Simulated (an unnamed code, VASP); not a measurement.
**One calculation of PbS, two programs**

```
CELL_PARAMETERS angstrom
2.98400 -2.94411 -0.00061
2.89700 2.85589 -0.08761
-1.25569 -0.15944 11.72549
ATOMIC_POSITIONS crystal
Pb 0.77560 0.77560 0.63638
Pb 0.22440 0.22440 0.36362
S 0.26840 0.26840 0.59860
S 0.73160 0.73160 0.40140
```

Change from the starting cell: equal xy, yz and zx shear strains of -3 %.

Alike in both runs: task single point; functional PBE; k mesh 7 × 7 × 3; occupations fermi-dirac, width 0.01 eV; no spin polarisation.

|  | VASP | unnamed code |
| --- | --- | --- |
| version | VASP 6.6.1 | unnamed code |
| potentials or method | VASP PAW PBE potentials, release 64 (Pb_d, S), cutoff 520 eV | all-electron LAPW, scalar-relativistic |

|  | VASP | unnamed code | unnamed code less VASP |
| --- | --- | --- | --- |
| gap on the k mesh at the Fermi level (eV) | 1.24 | 1.25 | +0.003 |
| rms of the force components (eV/Å) | 0.174 | 0.173 | -0.0015 |

Atom by atom the forces differ by 0.002 eV/Å (rms over components). The unnamed code ran all-electron here, and VASP with PAW potentials.

Neither program's run includes spin-orbit coupling.

Cost of the runs:

- unnamed code: 82 s of wall time on 1 thread of an Intel Xeon 6975P-C (Granite Rapids), started by `dft run input.yaml --threads 1 --pin off --max-ram 4096MiB --backend cpu --events-out ev --progress --plain --runs-dir out`.

Each time is that of a single run on a shared host, so it is rough. A time includes anything else that the run computed. The unnamed code was a development build. These times show the scale of the cost.
